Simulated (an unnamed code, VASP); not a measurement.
**ZnS in VASP and in the unnamed code**

```
Zn S
1.0
     3.81100    0.00000    0.00000
    -1.90550    3.30042    0.00000
     0.00000    0.00000    6.17166
Zn S
2 2
Direct
  0.33333 0.66667 0.00000
  0.66667 0.33333 0.50000
  0.33333 0.66667 0.38500
  0.66667 0.33333 0.88500
```

Change from the starting cell: zz strain of -1 %, PAW files.

Alike in both runs: task electric field gradients; functional PBE; k mesh 8 × 8 × 5; occupations fermi-dirac, width 0.03 eV; no spin polarisation.

|  | VASP | unnamed code |
| --- | --- | --- |
| version | VASP 6.6.1 | unnamed code |
| potentials or method | VASP PAW PBE potentials, release 64 (Zn, S) | PAW with the unnamed code's default frozen-core files, scalar-relativistic |
| plane-wave cutoff (eV) | 400 | 420 |
| valence electrons in the cell | 36 | 36 |

|  | VASP | unnamed code | unnamed code less VASP |
| --- | --- | --- | --- |
| gap on the k mesh at the Fermi level (eV) | 2.28 | 2.28 | -0.004 |
| pressure (GPa) | 3.0 | 3.1 | +0.07 |
| traceless stress, the component that is largest in VASP (GPa) | -0.55 | -0.54 | +0.013 |
| rms of the force components (eV/Å) | 0.160 | 0.159 | -0.0011 |
| size of Vzz on the site where it differs most (V/Å²) | 15.1 | 14.1 | -0.95 |

Atom by atom the forces differ by 0.001 eV/Å (rms over components).

Time and hardware:

- unnamed code: 4.3 s of wall time on 1 thread of an AMD EPYC 7B13 (Zen 3), started by `dft run input.yaml --threads 1 --pin off --max-ram 4096MiB --backend cpu --events-out ev --progress --plain --runs-dir out`.

Each time is that of a single run on a shared host, so it is rough. A time includes anything else that the run computed. The unnamed code was a development build.
